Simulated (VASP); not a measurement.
Write the native input for VASP 6.6.1 that does the following.

- Task: single point
- Functional: PBE
- Potentials or basis: VASP PAW PBE potentials, release 64 (Si, Ge_d)
- Cutoff: 500 eV
- k mesh: 6 × 6 × 2
- Occupations: gaussian, width 0.1 eV
- Spin: no spin polarisation
- Dipole correction: no
- Further INCAR settings: ALGO = Normal; EDIFF = 1e-06; NBANDS = 41

The structure of SiGe2 lies in POSCAR:

```
SiGe2
1.0
    4.0088815541      0.0000000000      0.0000000000
   -2.0044407770      3.4717932666      0.0000000000
    0.0000000000      0.0000000000      9.7469674848
Si Ge
2 4
Direct
    0.0000000000      0.0000000000      0.1209979179
    0.0000000000      0.0000000000      0.8790020821
    0.6666666667      0.3333333333      0.2017958706
    0.6666666667      0.3333333333      0.4569777796
    0.3333333333      0.6666666667      0.7982041294
    0.3333333333      0.6666666667      0.5430222204
```

One way to write it, as run:

INCAR

```
PREC = Accurate
ENCUT = 500
EDIFF = 1E-6
ISMEAR = 0
SIGMA = 0.1
LREAL = False
LASPH = True
NELM = 120
ALGO = Normal
ISIF = 2
LWAVE = False
LCHARG = False
GGA = PE
NBANDS = 41
GGA_COMPAT = False
```

KPOINTS

```
Automatic mesh
0
Gamma
  6 6 2
```

Potentials or basis: VASP PAW PBE potentials, release 64 (Si, Ge_d).

Run with:

```sh
$ cat potpaw_PBE.64/Si/POTCAR potpaw_PBE.64/Ge_d/POTCAR > POTCAR
$ mpirun -np 1 vasp_std > vasp.out
```

Results of the run:

```yaml
Pressure: -0.3 GPa
Largest_force: 0.039 eV/Å
Band_gap_on_the_k_mesh: 0.41 eV (least direct gap 0.52 eV)
```

It took 72 s on 1 thread of Intel Xeon 8481C (shared host), peak memory 0.27 GiB.
